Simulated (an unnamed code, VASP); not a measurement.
**Two plane-wave programs on AlPtC4N4**

```
Al Pt C N
1.0
     5.78053    0.00000    0.00000
     0.00000    5.78053    0.00000
     0.00000    0.00000    5.78053
Al Pt C N
1 1 4 4
Cartesian
  2.8903 2.8903 2.8903
  0.0000 0.0000 0.0000
  1.1464 1.1464 1.1464
  1.1464 4.6342 4.6342
  4.6342 1.1464 4.6342
  4.6342 4.6342 1.1464
  1.8279 1.8279 1.8279
  1.8279 3.9527 3.9527
  3.9527 1.8279 3.9527
  3.9527 3.9527 1.8279
```

Alike in both runs: functional PBE; k mesh 4 × 4 × 4; occupations gaussian, width 0.1 eV; no spin polarisation.

The unnamed code relaxed the structure, and its values are those at the end. VASP's run is a single point on that final structure, the one shown.

```csv
,VASP,unnamed code
version,VASP 6.6.1,unnamed code
potentials or method,"VASP PAW PBE potentials, release 64 (Al, Pt_sv_GW, C, N)","scalar-relativistic, plane waves, PAW"
plane-wave cutoff (eV),700,420
valence electrons in the cell,57,57
```

|  | VASP | unnamed code | unnamed code less VASP |
| --- | --- | --- | --- |
| gap on the k mesh at the Fermi level (eV) | none | none | - |
| pressure (GPa) | 0.1 | -0.1 | -0.13 |
| rms of the force components (eV/Å) | 0.153 | 0.011 | -0.1417 |

A gap of «none» marks a metal or a gap that the smearing closes. One of these differences is far larger than is usual between the two programs; its cause wasn't traced. With one functional, cell and mesh, what is left measures potentials, basis and numerics.

Spin-orbit coupling is off throughout. Noted on VASP's run: the standard files for N, O and F lose accuracy on very short bonds.

Time and hardware:

|  | unnamed code | VASP |
| --- | --- | --- |
| wall time | 74 s | not given |
| run on | 1 thread | 1 core |
| processor | Intel Xeon at 2.5 GHz (Skylake/Cascade Lake) | AMD EPYC 9R45 (Zen 5) |
| launch command | `dft run input.yaml --threads 1 --pin off --max-ram 2560MiB --backend cpu --events-out ev --progress --plain --runs-dir out` | `mpirun -np 1 vasp_std > vasp.out` |

Each run was timed once on a shared host, so it is rough. The unnamed code's time covers its whole relaxation, of 5 steps. The unnamed code was a development build. These times show the scale of the cost.
